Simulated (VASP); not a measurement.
# CdSe (F-43m) in VASP: a series of runs

Runs on CdSe. Level: LDA. Tasks: relaxation of cell and atoms, single point.

Program: VASP 6.6.1. These are calculated values, not measurements. Logs are shortened: lines on timing, memory, paths and dates and some standing lists are left out, and cuts for length are marked.

## (1) The cell of the first run

It takes space group F-43m (No. 216, cubic). The conventional cell has a = 6.100 Å, b = 6.100 Å, c = 6.100 Å, α = 90.00°, β = 90.00°, γ = 90.00°. Within 3.5 Å of Cd (site symmetry -43m) lie 4 Se at 2.64 Å. Within 3.5 Å of Se (site symmetry -43m) lie 4 Cd at 2.64 Å.

## (2) Relaxation of cell and atoms, LDA

Contents of INCAR:

```
  PREC = Accurate
  ENCUT = 500
  EDIFF = 1E-7
  ISMEAR = 0
  SIGMA = 0.02
  LREAL = F
  LASPH = T
  NELM = 120
  ALGO = Normal
  ISIF = 3
  LWAVE = F
  LCHARG = F
  GGA = CA
  IBRION = 2
  NSW = 100
  EDIFFG = -0.002
  GGA_COMPAT = F
  NELMIN = 4
```

Contents of KPOINTS:

```
Automatic mesh
0
Gamma
  10 10 10
```

Contents of POSCAR:

```
CdSe
1.0
    0.0000000000      3.0500000000      3.0500000000
    3.0500000000      0.0000000000      3.0500000000
    3.0500000000      3.0500000000      0.0000000000
Cd Se
1 1
Direct
    0.0000000000      0.0000000000      0.0000000000
    0.2500000000      0.2500000000      0.2500000000
```

Potentials or basis: VASP PAW LDA potentials, release 64 (Cd, Se).

Run with:

```sh
$ cat potpaw_LDA.64/Cd/POTCAR potpaw_LDA.64/Se/POTCAR > POTCAR
$ mpirun -np 1 vasp_std > vasp.out
```

OUTCAR:

```text
PREC = Accurate
   ENCUT = 500
   EDIFF = 1E-7
   ISMEAR = 0
   LREAL = F
   LASPH = T
   NELM = 120
   ISIF = 3
   GGA = CA
   IBRION = 2
   NSW = 100
   EDIFFG = -0.002
   NELMIN = 4

 ion  position               nearest neighbor table
   1  0.000  0.000  0.000-   2 2.64   2 2.64   2 2.64   2 2.64
   2  0.250  0.250  0.250-   1 2.64   1 2.64   1 2.64   1 2.64

  LATTYP: Found a face centered cubic cell.
 ALAT       =     6.1000000000

  Lattice vectors:

 A1 = (   0.0000000000,   3.0500000000,   3.0500000000)
 A2 = (   3.0500000000,   0.0000000000,   3.0500000000)
 A3 = (   3.0500000000,   3.0500000000,   0.0000000000)

Analysis of symmetry for initial positions (statically):
=====================================================================
 Subroutine PRICEL returns:
 Original cell was already a primitive cell.

 Routine SETGRP: Setting up the symmetry group for a
 face centered cubic supercell.

 Subroutine GETGRP returns: Found 24 space group operations
 (whereof 24 operations were pure point group operations)
 out of a pool of 48 trial point group operations.

The static configuration has the point symmetry T_d .

Analysis of symmetry for dynamics (positions and initial velocities):
=====================================================================
 Subroutine PRICEL returns:
 Original cell was already a primitive cell.

 Routine SETGRP: Setting up the symmetry group for a
 face centered cubic supercell.

 Subroutine GETGRP returns: Found 24 space group operations
 (whereof 24 operations were pure point group operations)
 out of a pool of 48 trial point group operations.

The dynamic configuration has the point symmetry T_d .

 Subroutine INISYM returns: Found 24 space group operations
 (whereof 24 operations are pure point group operations),
 and found     1 'primitive' translations

----------------------------------------------------------------------------------------

                                     Primitive cell

  volume of cell :      56.7452

  direct lattice vectors                    reciprocal lattice vectors
     0.000000000  3.050000000  3.050000000    -0.163934426  0.163934426  0.163934426
     3.050000000  0.000000000  3.050000000     0.163934426 -0.163934426  0.163934426
     3.050000000  3.050000000  0.000000000     0.163934426  0.163934426 -0.163934426

  length of vectors
     4.313351365  4.313351365  4.313351365     0.283942755  0.283942755  0.283942755

  position of ions in fractional coordinates (direct lattice)
     0.000000000  0.000000000  0.000000000
     0.250000000  0.250000000  0.250000000

  ion indices of the primitive-cell ions
   primitive index   ion index
                 1           1
                 2           2

----------------------------------------------------------------------------------------

 KPOINTS: Automatic mesh

Automatic generation of k-mesh.
 Grid dimensions read from file:
 generate k-points for:   10   10   10

 Generating k-lattice:

  Cartesian coordinates                     Fractional coordinates (reciprocal lattice)
    -0.016393443  0.016393443  0.016393443     0.100000000  0.000000000  0.000000000
     0.016393443 -0.016393443  0.016393443     0.000000000  0.100000000  0.000000000
     0.016393443  0.016393443 -0.016393443     0.000000000  0.000000000  0.100000000

  Length of vectors
     0.028394276  0.028394276  0.028394276

  Shift w.r.t. Gamma in fractional coordinates (k-lattice)
     0.000000000  0.000000000  0.000000000

 Subroutine IBZKPT returns following result:
 ===========================================

 Found     47 irreducible k-points:

 Following reciprocal coordinates:
            Coordinates               Weight
  0.000000  0.000000  0.000000      1.000000
  0.100000  0.000000  0.000000      8.000000
  0.200000  0.000000  0.000000      8.000000
  0.300000  0.000000  0.000000      8.000000
  0.400000  0.000000  0.000000      8.000000
  0.500000  0.000000  0.000000      4.000000
[... 16 lines left out ...]
  0.300000  0.300000  0.000000      6.000000
  0.400000  0.300000  0.000000     24.000000
 [... further k-points ...]
   k-points           NKPTS =     47   k-points in BZ     NKDIM =     47   number of bands    NBANDS=     13
   number of dos      NEDOS =    301   number of ions     NIONS =      2
   total plane-waves  NPLWV =  32768
   dimension x,y,z NGX =    32 NGY =   32 NGZ =   32
   dimension x,y,z NGXF=    64 NGYF=   64 NGZF=   64
   ions per type =               1   1
   NGX,Y,Z   is equivalent  to a cutoff of  12.33, 12.33, 12.33 a.u.
   NGXF,Y,Z  is equivalent  to a cutoff of  24.67, 24.67, 24.67 a.u.
 SYSTEM =  unknown system
   PREC   = accura    normal or accurate (medium, high low for compatibility)
   ISTART =      0    job   : 0-new  1-cont  2-samecut
   ICHARG =      2    charge: 1-file 2-atom 10-const
   ISPIN  =      1    spin polarized calculation?
   LNONCOLLINEAR =      F non collinear calculations
   LSORBIT =      F    spin-orbit coupling
   LASPH  =      T    aspherical Exc in radial PAW
   ENCUT  =  500.0 eV  36.75 Ry    6.06 a.u.   7.86  7.86  7.86*2*pi/ulx,y,z
   NELM   =    120;   NELMIN=  4; NELMDL= -5     # of ELM steps
   EDIFF  = 0.1E-06   stopping-criterion for ELM
   LREAL  =      F    real-space projection
   EDIFFG = -.2E-02   stopping-criterion for IOM
   NSW    =    100    number of steps for IOM
   IBRION =      2    ionic relax: 0-MD 1-quasi-New 2-CG
   NFREE  =      1    steps in history (QN), initial steepest desc. (CG)
   ISIF   =      3    stress and relaxation
   ISYM   =      2    0-nonsym 1-usesym 2-fastsym
   POTIM  = 0.5000    time-step for ionic-motion
   TEBEG  =    0.0;   TEEND  =   0.0 temperature during run
   PSTRESS=    0.0 pullay stress
   NELECT =      18.0000    total number of electrons
   NUPDOWN=      -1.0000    fix difference up-down
   EMIN   =  10.00;   EMAX   =-10.00  energy-range for DOS
   EFERMI =   0.00;   METHOD = LEGACY
   ISMEAR =     0;   SIGMA  =   0.02  broadening in eV -4-tet -1-fermi 0-gaus
   EFERMI_NEDOS =   21; number of points for ismear=-14 and -15
   IALGO  =     38    algorithm
   IMIX   =      4    mixing-type and parameters
     AMIX     =   0.40;   BMIX     =  1.00
     AMIX_MAG =   1.60;   BMIX_MAG =  1.00
  volume/ion in A,a.u.               =      28.37       191.47
  Fermi-wavevector in a.u.,A,eV,Ry     =   1.116493  2.109865 16.960419  1.246556
  Thomas-Fermi vector in A             =   2.253107
   LORBIT       =      0    0 simple, 1 ext, 2 COOP (PROOUT), +10 PAW based schemes
   GGA     = CA    functional components
   LHFCALC =     F    Hartree Fock is set to
   AEXX    =    0.0000 exact exchange contribution
   IVDW    =     0    specifies the selected vdW correction
   LEPSILON=     F    determine dielectric tensor
   LRPA    =     F    only Hartree local field effects (RPA)
 conjugate gradient relaxation of ions
 non-spin polarized calculation
 Gauss-broadening in eV      SIGMA  =   0.02
  energy-cutoff  :      500.00
  volume of cell :       56.75
 maximum number of plane-waves:      1459
   NGX = 15   NGY = 15   NGZ = 15

--------------------------------------- Ionic step        1  -------------------------------------------

 number of electron      18.0000002 magnetization

 Free energy of the ion-electron system (eV)
  ---------------------------------------------------
  ext. energy  EPLUGINS =         0.00000000
  ---------------------------------------------------
  free energy    TOTEN  =        -6.74971240 eV

  energy without entropy =       -6.74971240  energy(sigma->0) =       -6.74971240

------------------------ aborting loop because EDIFF is reached ----------------------------------------

  FORCE on cell =-STRESS in cart. coord.  units (eV):
  Direction    XX          YY          ZZ          XY          YZ          ZX
  --------------------------------------------------------------------------------------
  -------------------------------------------------------------------------------------
  Total       -0.7021031     -0.7021031     -0.7021031      0.0000000     -0.0000000      0.0000000
  in kB      -19.8235739    -19.8235739    -19.8235739      0.0000000     -0.0000000      0.0000000
  external PRESSURE =     -19.8235739 kB  Pullay stress =       0.0000000 kB
[... 57 lines left out ...]
  energy  without entropy=       -6.7611242943  energy(sigma->0) =       -6.76112429

--------------------------------------- Ionic step        3  -------------------------------------------

 number of electron      17.9999994 magnetization

 Free energy of the ion-electron system (eV)
  ---------------------------------------------------
  ext. energy  EPLUGINS =         0.00000000
  ---------------------------------------------------
  free energy    TOTEN  =        -6.76303978 eV

  energy without entropy =       -6.76303978  energy(sigma->0) =       -6.76303978

 E-fermi :   1.1810     XC(G=0):  -9.4179

 val. band max:        1.0503554465   @ k =   0.0000   0.0000   0.0000
 cond. band min:       1.4722601112   @ k =   0.0000   0.0000   0.0000
 fundamental gap:      0.4219046646
 Fermi energy:         1.1810447063

 k-point     1 :       0.0000    0.0000    0.0000
  band No.  band energies     occupation
      1     -11.7626      2.00000
      2      -7.0055      2.00000
      3      -7.0055      2.00000
      4      -7.0055      2.00000
      5      -6.5940      2.00000
      6      -6.5940      2.00000
      7       1.0504      2.00000
      8       1.0504      2.00000
      9       1.0504      2.00000
     10       1.4723      0.00000
     11       6.8463      0.00000
     12       6.8463      0.00000
     13       6.8463      0.00000
[... 353 lines left out ...]
 k-point    24 :       0.4000    0.3000    0.0000
  band No.  band energies     occupation
      1     -11.3329      2.00000
      2      -6.8274      2.00000
      3      -6.7918      2.00000
      4      -6.7482      2.00000
      5      -6.5450      2.00000
      6      -6.4290      2.00000
      7      -2.6371      2.00000
      8      -0.7242      2.00000
      9      -0.5463      2.00000
     10       4.4367      0.00000
     11       5.0277      0.00000
     12       8.4992      0.00000
     13       9.6096      0.00000

 [... further k-points ...]
[... 5 lines left out ...]
  --------------------------------------------------------------------------------------
  -------------------------------------------------------------------------------------
  Total       -0.0003541     -0.0003541     -0.0003541      0.0000000      0.0000000      0.0000000
  in kB       -0.0103783     -0.0103783     -0.0103783      0.0000000      0.0000000      0.0000000
  external PRESSURE =      -0.0103783 kB  Pullay stress =       0.0000000 kB
[... 17 lines left out ...]
  FREE ENERGIE OF THE ION-ELECTRON SYSTEM (eV)
  ---------------------------------------------------
  free  energy   TOTEN  =        -6.7630397797 eV

  energy  without entropy=       -6.7630397797  energy(sigma->0) =       -6.76303978

 reached required accuracy - stopping structural energy minimisation
```

Wall time 39 s (1 thread of Intel Xeon 8481C, shared host); peak memory 0.18 GiB.

Results:

| Quantity | Value |
| --- | --- |
| Free energy | -6.7630 eV |
| Relaxed volume | 27.33 Å³/atom |
| Relaxed cell | a = 4.260 Å, b = 4.260 Å, c = 4.260 Å, α = 60.00°, β = 60.00°, γ = 60.00° |
| Space group after relaxing (to 0.1 Å) | F-43m (No. 216) |
| Energy gained by relaxing | 6.7 meV/atom |
| Ionic steps | 3 |
| Pressure after relaxing | 0.0 GPa |
| Band gap on the k mesh | 0.42 eV |

The path:
| step | energy change (eV) | largest force (eV/Å) | pressure (GPa) | volume (Å³) |
| --- | --- | --- | --- | --- |
| 1 | 0.0000 | 0.0000 | -1.98 | 56.75 |
| 2 | -0.0114 | 0.0000 | 0.83 | 53.91 |
| 3 | -0.0133 | 0.0000 | 0.00 | 54.66 |

Final structure:
```xyz
2
Lattice="0.0000 3.0122 3.0122 3.0122 0.0000 3.0122 3.0122 3.0122 0.0000" Properties=species:S:1:pos:R:3 pbc="T T T"
Cd    0.0000    0.0000    0.0000
Se    1.5061    1.5061    1.5061
```

Caveat: semilocal functionals underestimate gaps, and a narrow one can read as zero.

## (3) Single point, LDA

This run uses another cell than the first one, of 27.10 Å³/atom.

Contents of INCAR:

```
ALGO = Normal
EDIFF = 1E-6
ENCUT = 500
GGA = CA
GGA_COMPAT = F
ISIF = 2
ISMEAR = 0
LASPH = T
LCHARG = F
LREAL = F
LWAVE = F
NBANDS = 16
NELM = 120
PREC = Accurate
SIGMA = 0.02
```

Contents of KPOINTS:

```
k-points
0
Gamma
  10 10 10
```

Contents of POSCAR:

```
CdSe
1.0
    0.0000000000      3.0038731391      3.0038731391
    3.0038731391      0.0000000000      3.0038731391
    3.0038731391      3.0038731391      0.0000000000
Cd Se
1 1
Direct
    0.0000000000      0.0000000000      0.0000000000
    0.2500000000      0.2500000000      0.2500000000
```

Potentials or basis: VASP PAW LDA potentials, release 64 (Cd, Se).

Run with:

```sh
$ cat potpaw_LDA.64/Cd/POTCAR potpaw_LDA.64/Se/POTCAR > POTCAR
$ mpirun -np 1 vasp_std > vasp.out
```

Run time: 18 s. Hardware: 1 thread of Intel Xeon 8481C, shared host; peak memory 0.18 GiB.

Results (log left out):

| Item | Value |
| --- | --- |
| Free energy | -6.7623 eV |
| Pressure | 0.5 GPa |
| Band gap on the k mesh | 0.44 eV |

Levels at points of the mesh, in eV from the valence-band top:
```tsv
k point	band 5	band 6	band 7	band 8	band 9	band 10	band 11	band 12	band 13	band 14
(0.00, 0.00, 0.00)	-7.67	-7.67	0.00	0.00	0.00	0.44	5.80	5.80	5.80	9.65
(0.50, 0.00, 0.00)	-7.64	-7.35	-4.70	-0.82	-0.82	2.24	6.32	6.32	7.30	9.90
(0.50, 0.50, 0.00)	-7.60	-7.28	-4.33	-2.02	-2.02	2.87	3.64	9.06	10.25	10.25
```

Caveat: semilocal functionals underestimate gaps, and a narrow one can read as zero.
